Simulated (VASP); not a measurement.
Runs of VASP 6.6.1 on Ge. The structure is that of space group Fd-3m (No. 227), or close to it. The cells are those of the table. 

| cell | gap on the mesh (eV) | pressure (GPa) |
| --- | --- | --- |
| a = 4.002, b = 4.002, c = 3.900 Å, angles 60.8, 60.8, 58.3°, 2 atoms | 0.33 | 2.8 |
| a = 3.951, b = 3.951, c = 4.000 Å, angles 59.6, 59.6, 60.8°, 2 atoms | 0.38 | 2.7 |
| a = 4.051, b = 4.051, c = 4.000 Å, angles 60.4, 60.4, 59.2°, 2 atoms | 0.09 | (b) |
| a = 3.951, b = 3.951, c = 3.900 Å, angles 60.4, 60.4, 59.2°, 2 atoms | (a) | 5.0 |

Alike in all rows: task single point; level r2SCAN; potentials or basis VASP PAW PBE potentials, release 64 (Ge_d); no spin polarisation; k mesh 10 × 10 × 10; cutoff (eV) 520; smearing gaussian 0.05 eV.

Estimate the missing entries.

(a) 0.53; (b) -1.0.

Caveats: the PAW data sets were made with another functional, which shifts forces and pressure a little; the cell stands under pressure (at least some runs).

A k mesh can miss the band edges, and the runs leave out spin-orbit coupling on Ge.

Cost: 4 timed runs behind this (r2SCAN single point; inputs of 2 atoms) took 6 to 10 min of wall time each, on one MPI rank of Intel Xeon Platinum 8259CL (Skylake/Cascade Lake). Launch command: `mpirun -np 1 vasp_std > vasp.out`. The hosts were shared with other jobs.
